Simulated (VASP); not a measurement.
# PbS (Fm-3m) in VASP: notebook

The runs below take PbS through single point, with PBE.

All numbers are computed with VASP 6.6.1; they aren't measurements. Logs are shortened: lines on timing, memory, paths and dates and some standing lists are left out, and cuts for length are marked.

## (1) The cell of the first run

Symmetry: Fm-3m, No. 225, cubic system. The conventional cell has a = 6.076 Å, b = 6.076 Å, c = 6.076 Å, α = 90.00°, β = 90.00°, γ = 90.00°. Pb (site symmetry m-3m) has 6 S at 3.04 Å within 4.0 Å. S (site symmetry m-3m) has 6 Pb at 3.04 Å within 4.0 Å.

## (2) Single point, PBE

File INCAR:

```
SYSTEM = PbS
PREC     = Accurate       ! precision mode
ENCUT    = 500            ! plane-wave cutoff, eV
EDIFF    = 1E-6           ! SCF threshold, eV
ISMEAR   = 0              ! smearing method
SIGMA    = 0.01           ! smearing width, eV
LREAL    = .FALSE.        ! projectors in reciprocal space
LASPH    = .TRUE.         ! aspherical terms in the spheres
NELM     = 120            ! most SCF steps
ALGO     = Normal         ! electronic algorithm
ISIF     = 2              ! what is computed and relaxed
LWAVE    = .FALSE.        ! write WAVECAR
LCHARG   = .FALSE.        ! write CHGCAR
GGA      = PE             ! functional
NBANDS   = 17             ! bands
GGA_COMPAT= .FALSE.
```

File KPOINTS:

```
regular mesh
0
G
  6 6 6
  0 0 0
```

File POSCAR:

```
PbS
1.0
    0.0000000000      3.0381137284      3.0381137284
    3.0381137284      0.0000000000      3.0381137284
    3.0381137284      3.0381137284      0.0000000000
Pb S
1 1
Direct
    0.0000000000      0.0000000000      0.0000000000
    0.5000000000      0.5000000000      0.5000000000
```

Potentials or basis: VASP PAW PBE potentials, release 64 (Pb_d, S).

The run is started by

```bash
$ cat potpaw_PBE.64/Pb_d/POTCAR potpaw_PBE.64/S/POTCAR > POTCAR
$ mpirun -np 1 vasp_std > vasp.out
```

OUTCAR:

```text
SYSTEM = PbS
   PREC = Accurate
   ENCUT = 500
   EDIFF = 1E-6
   ISMEAR = 0
   LREAL = .FALSE.
   LASPH = .TRUE.
   NELM = 120
   ISIF = 2
   GGA = PE

 ion  position               nearest neighbor table
   1  0.000  0.000  0.000-   2 3.04   2 3.04   2 3.04   2 3.04   2 3.04   2 3.04
   2  0.500  0.500  0.500-   1 3.04   1 3.04   1 3.04   1 3.04   1 3.04   1 3.04

  LATTYP: Found a face centered cubic cell.
 ALAT       =     6.0762274568

  Lattice vectors:

 A1 = (   0.0000000000,   3.0381137284,   3.0381137284)
 A2 = (   3.0381137284,   0.0000000000,   3.0381137284)
 A3 = (   3.0381137284,   3.0381137284,   0.0000000000)

Analysis of symmetry for initial positions (statically):
=====================================================================
 Subroutine PRICEL returns:
 Original cell was already a primitive cell.

 Routine SETGRP: Setting up the symmetry group for a
 face centered cubic supercell.

 Subroutine GETGRP returns: Found 48 space group operations
 (whereof 48 operations were pure point group operations)
 out of a pool of 48 trial point group operations.

The static configuration has the point symmetry O_h .

Analysis of symmetry for dynamics (positions and initial velocities):
=====================================================================
 Subroutine PRICEL returns:
 Original cell was already a primitive cell.

 Routine SETGRP: Setting up the symmetry group for a
 face centered cubic supercell.

 Subroutine GETGRP returns: Found 48 space group operations
 (whereof 48 operations were pure point group operations)
 out of a pool of 48 trial point group operations.

The dynamic configuration has the point symmetry O_h .

 Subroutine INISYM returns: Found 48 space group operations
 (whereof 48 operations are pure point group operations),
 and found     1 'primitive' translations

----------------------------------------------------------------------------------------

                                     Primitive cell

  volume of cell :      56.0844

  direct lattice vectors                    reciprocal lattice vectors
     0.000000000  3.038113728  3.038113728    -0.164575801  0.164575801  0.164575801
     3.038113728  0.000000000  3.038113728     0.164575801 -0.164575801  0.164575801
     3.038113728  3.038113728  0.000000000     0.164575801  0.164575801 -0.164575801

  length of vectors
     4.296541639  4.296541639  4.296541639     0.285053649  0.285053649  0.285053649

  position of ions in fractional coordinates (direct lattice)
     0.000000000  0.000000000  0.000000000
     0.500000000  0.500000000  0.500000000

  ion indices of the primitive-cell ions
   primitive index   ion index
                 1           1
                 2           2

----------------------------------------------------------------------------------------

 KPOINTS: regular mesh

Automatic generation of k-mesh.
 Grid dimensions read from file:
 generate k-points for:    6    6    6

 Generating k-lattice:

  Cartesian coordinates                     Fractional coordinates (reciprocal lattice)
    -0.027429300  0.027429300  0.027429300     0.166666667  0.000000000  0.000000000
     0.027429300 -0.027429300  0.027429300     0.000000000  0.166666667  0.000000000
     0.027429300  0.027429300 -0.027429300     0.000000000  0.000000000  0.166666667

  Length of vectors
     0.047508941  0.047508941  0.047508941

  Shift w.r.t. Gamma in fractional coordinates (k-lattice)
     0.000000000  0.000000000  0.000000000

 Subroutine IBZKPT returns following result:
 ===========================================

 Found     16 irreducible k-points:

 Following reciprocal coordinates:
            Coordinates               Weight
  0.000000  0.000000  0.000000      1.000000
  0.166667  0.000000  0.000000      8.000000
  0.333333  0.000000  0.000000      8.000000
  0.500000  0.000000  0.000000      4.000000
  0.166667  0.166667  0.000000      6.000000
  0.333333  0.166667  0.000000     24.000000
[... 8 lines left out ...]
 -0.333333  0.333333  0.166667     24.000000
 -0.333333  0.500000  0.166667     12.000000
   k-points           NKPTS =     16   k-points in BZ     NKDIM =     16   number of bands    NBANDS=     17
   number of dos      NEDOS =    301   number of ions     NIONS =      2
   total plane-waves  NPLWV =  32768
   dimension x,y,z NGX =    32 NGY =   32 NGZ =   32
   dimension x,y,z NGXF=    64 NGYF=   64 NGZF=   64
   ions per type =               1   1
   NGX,Y,Z   is equivalent  to a cutoff of  12.38, 12.38, 12.38 a.u.
   NGXF,Y,Z  is equivalent  to a cutoff of  24.76, 24.76, 24.76 a.u.
 SYSTEM =  PbS
   PREC   = accura    normal or accurate (medium, high low for compatibility)
   ISTART =      0    job   : 0-new  1-cont  2-samecut
   ICHARG =      2    charge: 1-file 2-atom 10-const
   ISPIN  =      1    spin polarized calculation?
   LNONCOLLINEAR =      F non collinear calculations
   LSORBIT =      F    spin-orbit coupling
   LASPH  =      T    aspherical Exc in radial PAW
   ENCUT  =  500.0 eV  36.75 Ry    6.06 a.u.   7.83  7.83  7.83*2*pi/ulx,y,z
   NELM   =    120;   NELMIN=  2; NELMDL= -5     # of ELM steps
   EDIFF  = 0.1E-05   stopping-criterion for ELM
   LREAL  =      F    real-space projection
   EDIFFG = 0.1E-04   stopping-criterion for IOM
   NSW    =      0    number of steps for IOM
   IBRION =     -1    ionic relax: 0-MD 1-quasi-New 2-CG
   NFREE  =      0    steps in history (QN), initial steepest desc. (CG)
   ISIF   =      2    stress and relaxation
   ISYM   =      2    0-nonsym 1-usesym 2-fastsym
   POTIM  = 0.5000    time-step for ionic-motion
   TEBEG  =    0.0;   TEEND  =   0.0 temperature during run
   PSTRESS=    0.0 pullay stress
   NELECT =      20.0000    total number of electrons
   NUPDOWN=      -1.0000    fix difference up-down
   EMIN   =  10.00;   EMAX   =-10.00  energy-range for DOS
   EFERMI =   0.00;   METHOD = LEGACY
   ISMEAR =     0;   SIGMA  =   0.01  broadening in eV -4-tet -1-fermi 0-gaus
   EFERMI_NEDOS =   21; number of points for ismear=-14 and -15
   IALGO  =     38    algorithm
   IMIX   =      4    mixing-type and parameters
     AMIX     =   0.40;   BMIX     =  1.00
     AMIX_MAG =   1.60;   BMIX_MAG =  1.00
  volume/ion in A,a.u.               =      28.04       189.24
  Fermi-wavevector in a.u.,A,eV,Ry     =   1.160925  2.193830 18.337207  1.347747
  Thomas-Fermi vector in A             =   2.297502
   LORBIT       =      0    0 simple, 1 ext, 2 COOP (PROOUT), +10 PAW based schemes
   GGA     = PE    functional components
   LHFCALC =     F    Hartree Fock is set to
   AEXX    =    0.0000 exact exchange contribution
   IVDW    =     0    specifies the selected vdW correction
   LEPSILON=     F    determine dielectric tensor
   LRPA    =     F    only Hartree local field effects (RPA)
 non-spin polarized calculation
 Gauss-broadening in eV      SIGMA  =   0.01
  energy-cutoff  :      500.00
  volume of cell :       56.08
 maximum number of plane-waves:      1435
   NGX = 15   NGY = 15   NGZ = 15

 number of electron      20.0000005 magnetization

 Free energy of the ion-electron system (eV)
  ---------------------------------------------------
  ext. energy  EPLUGINS =         0.00000000
  ---------------------------------------------------
  free energy    TOTEN  =        -8.76109928 eV

  energy without entropy =       -8.76109928  energy(sigma->0) =       -8.76109928

 E-fermi :   4.9195     XC(G=0):  -9.3471

 val. band max:        4.8378206027   @ k =   0.5000   0.0000   0.0000
 cond. band min:       5.4409656627   @ k =   0.5000   0.0000   0.0000
 fundamental gap:      0.6031450600
 Fermi energy:         4.9194708626

 k-point     1 :       0.0000    0.0000    0.0000
  band No.  band energies     occupation
      1     -11.8197      2.00000
      2     -11.8197      2.00000
      3     -11.8197      2.00000
      4     -11.8017      2.00000
      5     -11.8017      2.00000
      6      -8.0704      2.00000
[... 9 lines left out ...]
     16      11.8101      0.00000
     17      13.7484      0.00000

 k-point     2 :       0.1667    0.0000    0.0000
  band No.  band energies     occupation
      1     -11.8185      2.00000
      2     -11.8163      2.00000
      3     -11.8163      2.00000
      4     -11.8020      2.00000
      5     -11.8020      2.00000
      6      -7.8638      2.00000
[... 9 lines left out ...]
     16      12.3766      0.00000
     17      15.2610      0.00000

 k-point     3 :       0.3333    0.0000    0.0000
  band No.  band energies     occupation
      1     -11.8228      2.00000
      2     -11.8228      2.00000
      3     -11.8167      2.00000
      4     -11.7892      2.00000
      5     -11.7892      2.00000
      6      -7.3492      2.00000
[... 9 lines left out ...]
     16      13.7405      0.00000
     17      16.7777      0.00000

 k-point     4 :       0.5000    0.0000    0.0000
  band No.  band energies     occupation
      1     -11.8276      2.00000
      2     -11.8276      2.00000
      3     -11.8159      2.00000
      4     -11.7811      2.00000
      5     -11.7811      2.00000
      6      -7.0006      2.00000
[... 9 lines left out ...]
     16      15.1352      0.00000
     17      15.3083      0.00000
[... 183 lines left out ...]
      1     -11.8548      2.00000
      2     -11.8198      2.00000
      3     -11.8067      2.00000
      4     -11.7866      2.00000
      5     -11.7862      2.00000
      6      -6.9720      2.00000
[... 9 lines left out ...]
     16      15.4863      0.00000
     17      15.7071      0.00000

 k-point    15 :      -0.3333    0.3333    0.1667
  band No.  band energies     occupation
      1     -11.8620      2.00000
      2     -11.8120      2.00000
      3     -11.8023      2.00000
      4     -11.8005      2.00000
      5     -11.7790      2.00000
      6      -6.7346      2.00000
[... 9 lines left out ...]
     16      16.3123      0.00000
     17      16.5417      0.00000

 k-point    16 :      -0.3333    0.5000    0.1667
  band No.  band energies     occupation
      1     -11.8842      2.00000
      2     -11.8227      2.00000
      3     -11.7942      2.00000
      4     -11.7905      2.00000
      5     -11.7739      2.00000
      6      -6.6501      2.00000
[... 9 lines left out ...]
     16      16.5275      0.00000
     17      17.2080      0.00000

------------------------ aborting loop because EDIFF is reached ----------------------------------------

  FORCE on cell =-STRESS in cart. coord.  units (eV):
  Direction    XX          YY          ZZ          XY          YZ          ZX
  --------------------------------------------------------------------------------------
  -------------------------------------------------------------------------------------
  Total       -0.6054617     -0.6054617     -0.6054617     -0.0000000      0.0000000     -0.0000000
  in kB      -17.2963796    -17.2963796    -17.2963796     -0.0000000      0.0000000     -0.0000000
  external PRESSURE =     -17.2963796 kB  Pullay stress =       0.0000000 kB

 VOLUME and BASIS-vectors are now :
 -----------------------------------------------------------------------------
  energy-cutoff  :      500.00
  volume of cell :       56.08
      direct lattice vectors                 reciprocal lattice vectors
     0.000000000  3.038113728  3.038113728    -0.164575801  0.164575801  0.164575801
     3.038113728  0.000000000  3.038113728     0.164575801 -0.164575801  0.164575801
     3.038113728  3.038113728  0.000000000     0.164575801  0.164575801 -0.164575801

 POSITION                                       TOTAL-FORCE (eV/Angst)
 -----------------------------------------------------------------------------------
      0.00000      0.00000      0.00000         0.000000      0.000000      0.000000
      3.03811      3.03811      3.03811        -0.000000     -0.000000     -0.000000
 -----------------------------------------------------------------------------------
    total drift:                                0.000000     -0.000000     -0.000000

  FREE ENERGIE OF THE ION-ELECTRON SYSTEM (eV)
  ---------------------------------------------------
  free  energy   TOTEN  =        -8.7610992828 eV

  energy  without entropy=       -8.7610992828  energy(sigma->0) =       -8.76109928
```

It took 10 s on 1 thread of Intel Xeon 8481C, shared host; peak memory 0.17 GiB.

What came out:

```
Free energy            : -8.7611 eV
Pressure               : -1.7 GPa
Band gap on the k mesh : 0.60 eV
```

Levels at points of the mesh, in eV from the valence-band top:
| k point | band 7 | band 8 | band 9 | band 10 | band 11 | band 12 | band 13 | band 14 |
| --- | --- | --- | --- | --- | --- | --- | --- | --- |
| (0.00, 0.00, 0.00) | -6.10 | -1.76 | -1.76 | -1.76 | 5.06 | 5.06 | 5.06 | 6.97 |
| (0.50, 0.00, 0.00) | -8.39 | -1.42 | -1.42 | 0.00 | 0.60 | 2.17 | 2.17 | 8.64 |
| (0.50, 0.50, 0.00) | -7.04 | -4.53 | -2.92 | -2.92 | 4.24 | 5.40 | 5.48 | 5.48 |

Caveat: spin-orbit coupling is left out, which moves the levels of the heavy elements. A k mesh can miss the band edges.

## (3) Single point, PBE

This run uses another cell than the first one, of 24.13 Å³/atom.

File INCAR:

```
SYSTEM = PbS
  ALGO = Normal
  EDIFF = 1E-6
  ENCUT = 500
  GGA = PE
  GGA_COMPAT = .FALSE.
  ISIF = 2
  ISMEAR = 0
  LASPH = .TRUE.
  LCHARG = .FALSE.
  LREAL = .FALSE.
  LWAVE = .FALSE.
  NBANDS = 17
  NELM = 120
  PREC = Accurate
  SIGMA = 0.01
```

File KPOINTS:

```
k-points
0
G
  6 6 6
  0 0 0
```

File POSCAR:

```
PbS
1.0
    0.0000000000      2.8896713359      2.8896713359
    2.8896713359      0.0000000000      2.8896713359
    2.8896713359      2.8896713359      0.0000000000
Pb S
1 1
Direct
    0.0000000000      0.0000000000      0.0000000000
    0.5000000000      0.5000000000      0.5000000000
```

Potentials or basis: VASP PAW PBE potentials, release 64 (Pb_d, S).

The run is started by

```bash
$ cat potpaw_PBE.64/Pb_d/POTCAR potpaw_PBE.64/S/POTCAR > POTCAR
$ mpirun -np 1 vasp_std > vasp.out
```

Run time: 17 s. Hardware: 1 thread of Intel Xeon 8481C, shared host; peak memory 0.17 GiB.

Results (log left out):

| Property | Result |
| --- | --- |
| Free energy | -8.6386 eV |
| Pressure | 7.8 GPa |
| Band gap on the k mesh | 0.04 eV |

Levels at points of the mesh, in eV from the valence-band top:
```
           k point  band 8  band 9  band 10  band 11  band 12  band 13
(0.00, 0.00, 0.00)   -2.69   -2.69    -2.69     5.34     5.34     5.34
(0.50, 0.00, 0.00)   -2.23   -2.23     0.00     0.04     1.67     1.67
(0.50, 0.50, 0.00)   -6.01   -4.09    -4.09     3.39     5.73     5.88
```

Caveat: the cell stands under pressure; spin-orbit coupling is left out, which moves the levels of the heavy elements. A k mesh can miss the band edges.

## (4) Single point, PBE

This run uses another cell than the first one, of 28.69 Å³/atom.

File INCAR:

```
SYSTEM = PbS
  ALGO = Normal
  EDIFF = 1E-6
  ENCUT = 500
  GGA = PE
  GGA_COMPAT = .False.
  ISIF = 2
  ISMEAR = 0
  LASPH = .True.
  LCHARG = .False.
  LREAL = .False.
  LWAVE = .False.
  NBANDS = 17
  NELM = 120
  PREC = Accurate
  SIGMA = 0.01
```

File KPOINTS:

```
k-points
0
Gamma
  6 6 6
  0 0 0
```

File POSCAR:

```
PbS
1.0
    0.0000000000      3.0614847524      3.0614847524
    3.0614847524      0.0000000000      3.0614847524
    3.0614847524      3.0614847524      0.0000000000
Pb S
1 1
Direct
    0.0000000000      0.0000000000      0.0000000000
    0.5000000000      0.5000000000      0.5000000000
```

The run is started by

```bash
$ cat potpaw_PBE.64/Pb_d/POTCAR potpaw_PBE.64/S/POTCAR > POTCAR
$ mpirun -np 1 vasp_std > vasp.out
```

Run time: 6.9 s. Hardware: 1 thread of Intel Xeon 8481C, shared host; peak memory 0.17 GiB.

It converged, with:

- Free energy: -8.7435 eV
- Pressure: -2.7 GPa
- Band gap on the k mesh: 0.67 eV

Levels at points of the mesh, in eV from the valence-band top:
```
           k point  band 7  band 8  band 9  band 10  band 11  band 12  band 13  band 14
(0.00, 0.00, 0.00)   -6.12   -1.64   -1.64    -1.64     5.01     5.01     5.01     7.04
(0.50, 0.00, 0.00)   -8.26   -1.32   -1.32     0.00     0.67     2.22     2.22     8.62
(0.50, 0.50, 0.00)   -7.00   -4.33   -2.77    -2.77     4.34     5.33     5.40     5.40
```

Caveat: spin-orbit coupling is left out, which moves the levels of the heavy elements.

## (5) Summary

| cell | gap on the mesh (eV) | pressure (GPa) |
| --- | --- | --- |
| a = 4.297 Å, angles 60.0°, 2 atoms | 0.60 | -1.7 |
| a = 4.087 Å, angles 60.0°, 2 atoms | 0.04 | 7.8 |
| a = 4.330 Å, angles 60.0°, 2 atoms | 0.67 | -2.7 |

Alike in all rows: task single point; level PBE; potentials or basis VASP PAW PBE potentials, release 64 (Pb_d, S); no spin polarisation; k mesh 6 × 6 × 6; cutoff (eV) 500; smearing gaussian 0.01 eV.

Caveats: spin-orbit coupling is left out, which moves the levels of the heavy elements; the cell stands under pressure (at least some runs).

Total energies depend on the potentials used, so only differences within one code and one set of settings carry meaning.
